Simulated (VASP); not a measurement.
**Sn3Te: single point with r2SCAN+D3(BJ)**

Sn3Te:

```
CELL_PARAMETERS angstrom
4.86562 0.00000 0.00000
0.00000 4.86562 0.00000
0.00000 0.00000 4.86562
ATOMIC_POSITIONS crystal
Sn 0.50000 0.50000 0.00000
Sn 0.50000 0.00000 0.50000
Sn 0.00000 0.50000 0.50000
Te 0.00000 0.00000 0.00000
```

```
Program             : VASP 6.6.1
Task                : single point
Functional          : r2SCAN
Dispersion          : D3(BJ)
Potentials or basis : VASP PAW PBE potentials, release 64 (Sn_d, Te)
Cutoff              : 550 eV
k mesh              : 4 × 4 × 4
Occupations         : gaussian, width 0.1 eV
Spin                : no spin polarisation
```

The pressure is -2.0 GPa. The band gap on the k mesh is zero (bands 24 and 25 overlap by 3.23 eV) and the dispersion energy per atom is -0.187 eV.

Levels at points of the mesh, in eV from the Fermi level:
```csv
k point,band 20,band 21,band 22,band 23,band 24,band 25,band 26,band 27,band 28,band 29
"(0.00, 0.00, 0.00)",-4.52,-4.52,-4.52,0.32,0.32,0.32,1.98,1.98,1.98,5.04
"(0.50, 0.00, 0.00)",-3.34,-3.34,-1.94,-1.94,-1.62,-0.29,1.97,2.29,2.44,2.44
"(0.50, 0.50, 0.00)",-2.47,-2.01,-2.01,-1.93,-0.76,-0.16,-0.16,-0.04,3.60,3.60
"(0.50, 0.50, 0.50)",-5.48,-5.48,-5.48,-4.69,2.95,2.95,2.95,5.61,5.61,5.61
```

It took 3.9 min on 1 thread of Intel(R) Xeon(R) Processor (Emerald Rapids), with other jobs on the host, peak memory 0.27 GiB.

Caveat: the PAW data sets were made with another functional, which shifts forces and pressure a little; spin-orbit coupling is left out, which moves the levels of the heavy elements.
